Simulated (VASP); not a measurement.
Runs of VASP 6.6.1 on Na. The structure is that of space group Fm-3m (No. 225), or close to it. The cells are those of the table. This isn't the form of Na at room conditions, which is bcc.

```tsv
task	cell	k mesh	cutoff (eV)	gap on the mesh (eV)	pressure (GPa)
single point	a = 3.764 Å, angles 60.0°, 1 atom	10 × 10 × 10	520	none	0.0
single point	a = 3.909 Å, angles 60.0°, 1 atom	12 × 12 × 12	520	none	-0.7
single point	a = 3.713 Å, angles 60.0°, 1 atom	12 × 12 × 12	520	none	(a)
relaxation of cell and atoms	relaxed from a = 3.764 Å, angles 60.0°, 1 atom	10 × 10 × 10	600	none	0.0
single point	a = 3.764 Å, angles 60.0°, 1 atom	17 × 17 × 17	520	none	0.0
```

Alike in all rows: level r2SCAN; potentials or basis VASP PAW PBE potentials, release 64 (Na_pv); no spin polarisation; smearing fermi-dirac 0.1 eV.

**Question.** Fill in the values left out.

**Answer.** (a) 0.3.

Caveats: the PAW data sets were made with another functional, which shifts forces and pressure a little.

A gap of «none» marks levels without a gap at the run's occupations.

Wall-clock times: r2SCAN single point (4 runs), 27 s to 2.7 min each; r2SCAN cell relaxation, 3 min. They ran on one MPI rank of Intel Xeon 8481C. Launch command: `mpirun -np 1 vasp_std > vasp.out`. The times give a sense of scale, and aren't a controlled comparison. The hosts were shared with other jobs, which can slow a run.
